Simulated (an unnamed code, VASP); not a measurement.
## Two plane-wave programs on H2O

```
O H
1.0
     6.65010    0.00000    0.00000
     0.00000    6.65010    0.00000
     0.00000    0.00000   24.55368
O H
1 2
Direct
  0.93394 0.24895 0.59347
  0.78382 0.24900 0.58644
  0.95213 0.24937 0.63318
```

Alike in both runs: task single point; functional PBE; dispersion D3(BJ); k mesh 3 × 3 × 1; occupations gaussian, width 0.1 eV; no spin polarisation.

```csv
,VASP,unnamed code
version,VASP 6.6.1,unnamed code
potentials or method,"VASP PAW PBE potentials, release 64 (O, H)","scalar-relativistic, plane waves, PAW"
plane-wave cutoff (eV),520,420
valence electrons in the cell,8,8
```

```csv
,VASP,unnamed code,unnamed code less VASP
gap on the k mesh at the Fermi level (eV),5.65,5.67,+0.012
rms of the force components (eV/Å),0.796,0.833,+0.0371
```

Atom by atom the forces differ by 0.050 eV/Å (rms over components).

How long it took:

|  | VASP | unnamed code |
| --- | --- | --- |
| wall time | not given | 5.1 s |
| run on | 1 core | 2 threads |
| processor | Intel Xeon 8259CL | Arm Neoverse V1 |
| launch command | `mpirun -np 1 vasp_std > vasp.out` | `dft run input.yaml --threads 2 --pin off --max-ram 6144MiB --backend cpu --events-out ev --progress --plain --runs-dir out` |

Each run was timed once on a shared host, so it is rough. A run may also have computed things that aren't shown. The unnamed code was a development build. These times show the scale of the cost.
